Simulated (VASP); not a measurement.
Write the native input for VASP 6.6.1 that does the following.

| Property | Result |
| --- | --- |
| Task | single point |
| Functional | PBEsol |
| Potentials or basis | VASP PAW PBE potentials, release 64 (W_sv, Co) |
| Cutoff | 520 eV |
| k mesh | 12 × 12 × 12 |
| Occupations | gaussian, width 0.1 eV |
| Spin | no spin polarisation |
| Dipole correction | no |
| Further INCAR settings | ALGO = Fast; EDIFF = 1e-06; NBANDS = 34 |

The structure of CoW3 lies in POSCAR:

```
CoW3
1.0
    0.0000000000      3.0720842694      3.0720842694
    3.0720842694      0.0000000000      3.0720842694
    3.0720842694      3.0720842694      0.0000000000
W Co
3 1
Direct
    0.2500000000      0.2500000000      0.2500000000
    0.7500000000      0.7500000000      0.7500000000
    0.5000000000      0.5000000000      0.5000000000
    0.0000000000      0.0000000000      0.0000000000
```

The input as run:

INCAR

```
SYSTEM = CoW3
PREC = Accurate
ENCUT = 520
EDIFF = 1E-6
ISMEAR = 0
SIGMA = 0.1
LREAL = .False.
LASPH = .True.
NELM = 80
ALGO = Fast
ISIF = 2
LWAVE = .False.
LCHARG = .True.
GGA = PS
LELF = .True.
LVHAR = .True.
NBANDS = 34
```

KPOINTS

```
regular mesh
0
Gamma
  12 12 12
  0 0 0
```

Potentials or basis: VASP PAW PBE potentials, release 64 (W_sv, Co).

Run with:

```sh
$ cat potpaw_PBE.64/W_sv/POTCAR potpaw_PBE.64/Co/POTCAR > POTCAR
$ mpirun -np 1 vasp_std > vasp.out
```

It gave:

- Pressure: -0.9 GPa
- Band gap on the k mesh: zero (an odd number of electrons rules out a gap without spin polarisation)

Caveat: the PAW data sets were made with another functional, which shifts forces and pressure a little; spin-orbit coupling is left out, which moves the levels of the heavy elements; the run has no spin polarisation.

It took 97 s on 1 thread of Intel(R) Xeon(R) Platinum 8488C (Sapphire Rapids) (shared host), peak memory 0.26 GiB.
